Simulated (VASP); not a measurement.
# Zr3MoSeS (an interface model) in VASP: single point with PBEsol+D3(BJ)

Aim: the single point of Zr3MoSeS (an interface model) with PBEsol+D3(BJ).

Program: VASP 6.6.1. These are calculated values, not measurements. Logs are shortened: lines on timing, memory, paths and dates and some standing lists are left out, and cuts for length are marked.

### Step 1. The cell of the first run

The cell holds layers of an interface, 6 atoms: a = 3.176 Å, b = 3.176 Å, c = 25.129 Å, α = 90.00°, β = 90.00°, γ = 120.00°.

### Step 2. Single point, PBEsol+D3(BJ)

File INCAR:

```
PREC = Accurate
ENCUT = 400
EDIFF = 1E-6
ISMEAR = 1
SIGMA = 0.1
LREAL = False
LASPH = True
NELM = 120
ALGO = Normal
ISIF = 2
LWAVE = False
LCHARG = False
LDIPOL = True
IDIPOL = 3
DIPOL = 0.5 0.5 0.508
GGA = PS
IVDW = 12
NBANDS = 40
GGA_COMPAT = False
NELMDL = -8
```

File KPOINTS:

```
Automatic mesh
0
Gamma
  8 8 1
```

File POSCAR:

```
Zr3MoSeS
1.0
    3.1756097454      0.0000000000      0.0000000000
   -1.5878048727      2.7501587121      0.0000000000
    0.0000000000      0.0000000000     25.1291205248
Zr S Mo Se
3 1 1 1
Direct
    0.3333333333      0.6666666667      0.2785612808
    0.6666666667      0.3333333333      0.3739850174
    0.3333333333      0.6666666667      0.4740714990
    0.3333333333      0.6666666667      0.5767594081
    0.6666666667      0.3333333333      0.6389610800
    0.3333333333      0.6666666667      0.7067983049
```

Potentials or basis: VASP PAW PBE potentials, release 64 (Zr_sv, S, Mo_sv, Se).

Run with:

```
cat potpaw_PBE.64/Zr_sv/POTCAR potpaw_PBE.64/S/POTCAR potpaw_PBE.64/Mo_sv/POTCAR potpaw_PBE.64/Se/POTCAR > POTCAR
mpirun -np 1 vasp_std > vasp.out
```

OUTCAR:

```text
PREC = Accurate
   ENCUT = 400
   EDIFF = 1E-6
   ISMEAR = 1
   LREAL = False
   LASPH = True
   NELM = 120
   ISIF = 2
   GGA = PS
   IVDW = 12
   NELMDL = -8
 IVDW          = 12

 ion  position               nearest neighbor table
   1  0.333  0.667  0.279-   2 3.02   2 3.02   2 3.02
   2  0.667  0.333  0.374-   1 3.02   1 3.02   1 3.02   3 3.11   3 3.11   3 3.11
   3  0.333  0.667  0.474-   4 2.58   2 3.11   2 3.11   2 3.11
   4  0.333  0.667  0.577-   5 2.41   5 2.41   5 2.41   3 2.58
   5  0.667  0.333  0.639-   4 2.41   4 2.41   4 2.41   6 2.50   6 2.50   6 2.50
   6  0.333  0.667  0.707-   5 2.50   5 2.50   5 2.50

  LATTYP: Found a hexagonal cell.
 ALAT       =     3.1756097454
 C/A-ratio  =     7.9131639400

  Lattice vectors:

 A1 = (   3.1756097454,   0.0000000000,   0.0000000000)
 A2 = (  -1.5878048727,   2.7501587121,   0.0000000000)
 A3 = (   0.0000000000,   0.0000000000,  25.1291205248)

Analysis of symmetry for initial positions (statically):
=====================================================================
 Subroutine PRICEL returns:
 Original cell was already a primitive cell.

 Routine SETGRP: Setting up the symmetry group for a
 hexagonal supercell.

 Subroutine GETGRP returns: Found  6 space group operations
 (whereof  6 operations were pure point group operations)
 out of a pool of 24 trial point group operations.

The static configuration has the point symmetry C_3v.

Analysis of symmetry for dynamics (positions and initial velocities):
=====================================================================
 Subroutine PRICEL returns:
 Original cell was already a primitive cell.

 Routine SETGRP: Setting up the symmetry group for a
 hexagonal supercell.

 Subroutine GETGRP returns: Found  6 space group operations
 (whereof  6 operations were pure point group operations)
 out of a pool of 24 trial point group operations.

The dynamic configuration has the point symmetry C_3v.

 Subroutine INISYM returns: Found  6 space group operations
 (whereof  6 operations are pure point group operations),
 and found     1 'primitive' translations

----------------------------------------------------------------------------------------

                                     Primitive cell

  volume of cell :     219.4634

  direct lattice vectors                    reciprocal lattice vectors
     3.175609745  0.000000000  0.000000000     0.314900155  0.181807689  0.000000000
    -1.587804873  2.750158712  0.000000000     0.000000000  0.363615378  0.000000000
     0.000000000  0.000000000 25.129120525     0.000000000  0.000000000  0.039794469

[... 89 lines left out ...]
   EMIN   =  10.00;   EMAX   =-10.00  energy-range for DOS
   EFERMI =   0.00;   METHOD = LEGACY
   ISMEAR =     1;   SIGMA  =   0.10  broadening in eV -4-tet -1-fermi 0-gaus
   EFERMI_NEDOS =   21; number of points for ismear=-14 and -15
   IALGO  =     38    algorithm
   IMIX   =      4    mixing-type and parameters
     AMIX     =   0.40;   BMIX     =  1.00
     AMIX_MAG =   1.60;   BMIX_MAG =  1.00
  volume/ion in A,a.u.               =      36.58       246.84
  Fermi-wavevector in a.u.,A,eV,Ry     =   1.074199  2.029941 15.699805  1.153903
  Thomas-Fermi vector in A             =   2.210020
   LORBIT       =      0    0 simple, 1 ext, 2 COOP (PROOUT), +10 PAW based schemes
   GGA     = PS    functional components
   LHFCALC =     F    Hartree Fock is set to
   AEXX    =    0.0000 exact exchange contribution
   IVDW    =    12    specifies the selected vdW correction
   LEPSILON=     F    determine dielectric tensor
   LRPA    =     F    only Hartree local field effects (RPA)
 non-spin polarized calculation
 Methfessel and Paxton  Order N= 1 SIGMA  =   0.10
  energy-cutoff  :      400.00
  volume of cell :      219.46
 maximum number of plane-waves:      4018
 NGX is ok and might be reduce to    24
   NGX = 11   NGY = 11   NGZ = 81

 dipolmoment           0.000000      0.000000      0.001425 electrons x Angstroem

 number of electron      61.9999999 magnetization

 dipolmoment           0.000000      0.000000     -0.013274 electrons x Angstroem

 Free energy of the ion-electron system (eV)
  ---------------------------------------------------
  ext. energy  EPLUGINS =         0.00000000
  ---------------------------------------------------
  free energy    TOTEN  =       -48.57816525 eV

  energy without entropy =      -48.57484376  energy(sigma->0) =      -48.57705809

 E-fermi :   3.0100     XC(G=0):  -6.7948

 val. band max:        2.9888068577   @ k =   0.0000   0.0000   0.0000
 cond. band min:       3.0132333398   @ k =   0.1250   0.1250   0.0000
 fundamental gap:      0.0244264822
 Fermi energy:         3.0100089961

 k-point     1 :       0.0000    0.0000    0.0000
  band No.  band energies     occupation
      1     -58.8098      2.00000
      2     -45.6806      2.00000
      3     -45.5923      2.00000
      4     -45.2067      2.00000
      5     -33.0521      2.00000
      6     -32.7801      2.00000
[... 419 lines left out ...]
     39       5.4235      0.00000
     40       6.2980      0.00000

------------------------ aborting loop because EDIFF is reached ----------------------------------------

 vacuum level on the upper side and lower side of the slab       (xc-potential included)        -0.334        -0.097

 Edisp (eV)   -2.51930

 E8    (eV) :    -1.7804

  FORCE on cell =-STRESS in cart. coord.  units (eV):
  Direction    XX          YY          ZZ          XY          YZ          ZX
  --------------------------------------------------------------------------------------
  -------------------------------------------------------------------------------------
  Total      -2.55505    -2.55505     0.13402     0.00000     0.00000    -0.00000
  in kB     -18.65298   -18.65298     0.97844     0.00000     0.00000    -0.00000
  external pressure =      -12.11 kB  Pullay stress =        0.00 kB

 VOLUME and BASIS-vectors are now :
 -----------------------------------------------------------------------------
  energy-cutoff  :      400.00
  volume of cell :      219.46
      direct lattice vectors                 reciprocal lattice vectors
     3.175609745  0.000000000  0.000000000     0.314900155  0.181807689  0.000000000
    -1.587804873  2.750158712  0.000000000     0.000000000  0.363615378  0.000000000
     0.000000000  0.000000000 25.129120525     0.000000000  0.000000000  0.039794469

 POSITION                                       TOTAL-FORCE (eV/Angst)
 -----------------------------------------------------------------------------------
     -0.00000      1.83344      7.00000         0.000000     -0.000000     -0.042392
      1.58780      0.91672      9.39791         0.000000     -0.000000      0.024844
     -0.00000      1.83344     11.91300        -0.000000      0.000000     -0.021122
     -0.00000      1.83344     14.49346        -0.000000      0.000000      0.005721
      1.58780      0.91672     16.05653         0.000000      0.000000     -0.032908
     -0.00000      1.83344     17.76122        -0.000000      0.000000      0.065856
 -----------------------------------------------------------------------------------
    total drift:                                0.000000     -0.000000      0.000347

  FREE ENERGIE OF THE ION-ELECTRON SYSTEM (eV)
  ---------------------------------------------------
  free  energy   TOTEN  =       -51.0974701198 eV

  energy  without entropy=      -51.0941486278  energy(sigma->0) =      -51.09636296

 vacuum level on the upper side and lower side of the slab         6.992         7.203
```

Wall time 3.8 min (1 thread of Intel Xeon 8481C, shared host); peak memory 0.32 GiB.

Results:

```
Free energy                : -51.0975 eV
Largest force              : 0.066 eV/Å
Band gap on the k mesh     : zero (bands 31 and 32 overlap by 1.11 eV)
Dispersion energy per atom : -0.420 eV
```

Forces on the atoms (eV/Å):
```
Zr   0.000  0.000 -0.042
Zr   0.000  0.000  0.025
Zr   0.000  0.000 -0.021
S    0.000  0.000  0.006
Mo   0.000  0.000 -0.033
Se   0.000  0.000  0.066
```

Levels at points of the mesh, in eV from the Fermi level:
```tsv
k point	band 28	band 29	band 30	band 31	band 32	band 33	band 34	band 35
(0.00, 0.00, 0.00)	-1.93	-0.02	0.84	0.84	0.93	0.96	0.96	1.19
(0.50, 0.00, 0.00)	-2.01	-1.47	-0.96	0.10	0.95	1.03	1.14	1.57
```

Caveat: the PAW data sets were made with another functional, which shifts forces and pressure a little.

The gap in the log of VASP goes by the Fermi energy; the results here count the filled bands.